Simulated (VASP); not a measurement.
## Ag: electric field gradients with LDA

Crystal: Ag.

```
Ag
1.0
    -0.04086    2.02267    2.02267
     2.02267   -0.04086    2.02267
     2.02267    2.02267   -0.04086
Ag
1
Direct
  0.00000 0.00000 0.00000
```

This cell differs from its parent crystal: equal xy, yz and zx shear strains of -2 %.

* Program: VASP 6.6.1
* Task: electric field gradients
* Functional: LDA
* Potentials or basis: VASP PAW LDA potentials, release 64 (Ag)
* Cutoff: 520 eV
* k mesh: 15 × 15 × 15
* Occupations: fermi-dirac, width 0.05 eV
* Spin: no spin polarisation
* Dipole correction: no
* Further INCAR settings: ALGO = Normal; EDIFF = 1e-08; NBANDS = 12

```
Pressure                                : -7.1 GPa
Band gap on the k mesh                  : zero (an odd number of electrons rules out a gap without spin polarisation)
Largest electric field gradient by atom : Ag -1.9 V/Å²
```

Stress tensor (GPa, compression positive):
```
-7.11  0.48  0.48
 0.48 -7.11  0.48
 0.48  0.48 -7.11
```

Levels at points of the mesh, in eV from the Fermi level:
```
           k point  band 4  band 5  band 6  band 7  band 8  band 9
(0.00, 0.00, 0.00)   -4.75   -3.82   -3.82   15.88   19.08   19.08
```

Electric field gradients, principal values (V/Å²):
```csv
atom,least,middle,greatest (by size)
1 Ag,0.954,0.954,-1.908
```

Wall time 40 s on 1 thread of Intel(R) Xeon(R) Platinum 8259CL CPU @ 2.50GHz (Skylake/Cascade Lake) (shared host), peak memory 0.18 GiB.

Caveat: the cell differs from its parent crystal (equal xy, yz and zx shear strains of -2 %); the cell stands under tension; without QUAD_EFG the Cq values of the log hold for a quadrupole moment of 1 mb, not for the nuclei.
